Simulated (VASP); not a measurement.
## BaS: vibrations by perturbation theory with PBEsol

Crystal: BaS.

```xyz
2
Lattice="0.0000 3.1659 3.1659 3.1659 0.0000 3.1659 3.1659 3.1659 0.0000" Properties=species:S:1:pos:R:3 pbc="T T T"
Ba    0.0000    0.0000    0.0000
S     3.1659    3.1659    3.1659
```

```yaml
Program: VASP 6.6.1
Task: vibrations by perturbation theory
Functional: PBEsol
Potentials_or_basis: VASP PAW PBE potentials, release 64 (Ba_sv, S)
Cutoff: 500 eV
k_mesh: 6 × 6 × 6
Occupations: gaussian, width 0.01 eV
Spin: no spin polarisation
Dipole_correction: no
Further_INCAR_settings: ALGO = Normal; EDIFF = 1e-08; IBRION = 8; NSW = 1
```

* Electronic dielectric tensor (diagonal): 5.17
* Born charges (mean of the diagonal): Ba +2.65; S -2.65 e
* Highest phonon frequency at Γ, LO-TO splitting left out: 151 cm⁻¹

Phonon frequencies in cm⁻¹ (negative: imaginary):
```tsv
q point	frequencies
(0.000, 0.000, 0.000)	0 0 0 151 151 151
```

Electronic dielectric tensor:
```
5.17 0.00 0.00
0.00 5.17 0.00
0.00 0.00 5.17
```

Born effective charge tensors (e):
atom 1, Ba
```
2.65 0.00 0.00
0.00 2.65 0.00
0.00 0.00 2.65
```
atom 2, S
```
-2.65  0.00  0.00
 0.00 -2.65  0.00
 0.00  0.00 -2.65
```

It took 3.3 min on 1 thread of Intel(R) Xeon(R) 6975P-C (Granite Rapids) (shared host), peak memory 0.31 GiB.
